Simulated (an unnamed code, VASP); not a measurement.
# One calculation of AlAs, two programs

```
CELL_PARAMETERS angstrom
0.00000 2.83780 2.83780
2.83780 0.00000 2.83780
2.83780 2.83780 0.00000
ATOMIC_POSITIONS crystal
Al 0.00000 0.00000 0.00000
As 0.75000 0.75000 0.75000
```

Change from the starting cell: mode 4 frozen in at +0.000 Å, equal normal strain along x, y and z +0.0083.

Alike in both runs: task single point; functional LDA; k mesh 8 × 8 × 8; occupations gaussian, width 0.05 eV; no spin polarisation.

```csv
,VASP,unnamed code
version,VASP 6.6.1,unnamed code
potentials or method,"VASP PAW LDA potentials, release 64 (Al, As), cutoff 500 eV","scalar-relativistic, plane waves, PAW"
valence electrons in the cell,8,18
```

The unnamed code gave:

```
gap on the k mesh at the Fermi level (eV) : 1.36
least direct gap on the mesh (eV)         : 1.79
pressure (GPa)                            : -1.8
```

Question: Estimate VASP's values.

Answer: gap on the k mesh at the Fermi level (eV): 1.35; least direct gap on the mesh (eV): 1.82; pressure (GPa): -1.5.

LDA's correlation is that of Perdew and Zunger in VASP and of Perdew and Wang (1992) in the unnamed code. VASP's potentials hold 8 valence electrons a cell and the unnamed code's 18, so a difference there can come from the potentials and not from the codes.

Cost of the runs:

|  | VASP | unnamed code |
| --- | --- | --- |
| wall time | not given | 3.8 s |
| run on | 1 core | 1 thread |
| processor | Intel Xeon Platinum 8259CL (Skylake/Cascade Lake) | Arm Neoverse N1 |
| launch command | `mpirun -np 1 vasp_std > vasp.out` | `dft run input.yaml --threads 1 --pin off --max-ram 2048MiB --backend cpu --events-out ev --progress --plain --runs-dir out` |

Each run was timed once on a shared host, so it is rough. A run may also have computed things that aren't shown. The unnamed code was a development build. These times show the scale of the cost.
